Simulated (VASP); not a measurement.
Set up this calculation in VASP 6.6.1, as the native input.

* Task: single point
* Functional: LDA
* Potentials or basis: VASP PAW LDA potentials, release 64 (O, H, S, C)
* Cutoff: 520 eV
* k mesh: 1 × 1 × 1
* Occupations: fermi-dirac, width 0.05 eV
* Spin: no spin polarisation
* Dipole correction: no
* Further INCAR settings: ALGO = Normal; EDIFF = 1e-06; NBANDS = 51

The structure of H2CS2O lies in POSCAR:

```
H2CS2O
1.0
    6.7824230000      0.0000000000      0.0000000000
    0.0000000000      6.7824230000      0.0000000000
    0.0000000000      0.0000000000      6.7824230000
O H S C
3 6 6 3
Direct
    0.2685470959      1.0478113795      0.8306028686
    0.2239907478      0.3712979860      0.0472692429
    0.5930918788      0.5556716235      0.9571653080
    0.1465258065      1.0526326653      0.7456037466
    0.2805044746      0.9041901397      0.8569061529
    0.3332437390      0.4533483093     -0.0114560829
    0.2470356095      0.2452663303     -0.0217916223
    0.6739921706      0.6442977679      0.8736553294
    0.6253075044      0.5846288266      1.0962453978
    0.7201261260      0.0339259288      1.1518155090
    0.8535740103      0.1956233045      0.7427581559
    0.0807823399      0.6000068117      0.7019762701
    0.1623313674      0.8337433392      0.3161407066
    0.4728103806      0.4101926406      0.4231231228
    0.6099884953      0.8220218645      0.5870763295
    0.7976942753      0.1138236291      0.9508253909
    0.1017925305      0.7160567838      0.5061612937
    0.5428148613      0.6163726444      0.5025490153
```

These files were run (other wordings do the same):

INCAR

```
SYSTEM = H2CS2O
PREC = Accurate ; ENCUT = 520
EDIFF = 1E-6 ; ISMEAR = -1
SIGMA = 0.05 ; LREAL = .FALSE.
LASPH = .TRUE. ; NELM = 120
ALGO = Normal ; ISIF = 2
LWAVE = .FALSE. ; LCHARG = .FALSE.
GGA = CA ; NBANDS = 51
GGA_COMPAT = .FALSE.
```

KPOINTS

```
Automatic mesh
0
G
  1 1 1
  0 0 0
```

Potentials or basis: VASP PAW LDA potentials, release 64 (O, H, S, C).

Command:

```console
$ cat potpaw_LDA.64/O/POTCAR potpaw_LDA.64/H/POTCAR potpaw_LDA.64/S/POTCAR potpaw_LDA.64/C/POTCAR > POTCAR
$ mpirun -np 1 vasp_gam > vasp.out
```

It gave:

The pressure is -2.5 GPa and the largest force is 1.450 eV/Å.

Caveat: the k points lie up to 0.93 Å⁻¹ apart, too coarse for converged energies, forces and pressures.

Wall time 13 s on 1 thread of Intel Xeon 8481C, on a shared host, peak memory 0.26 GiB.
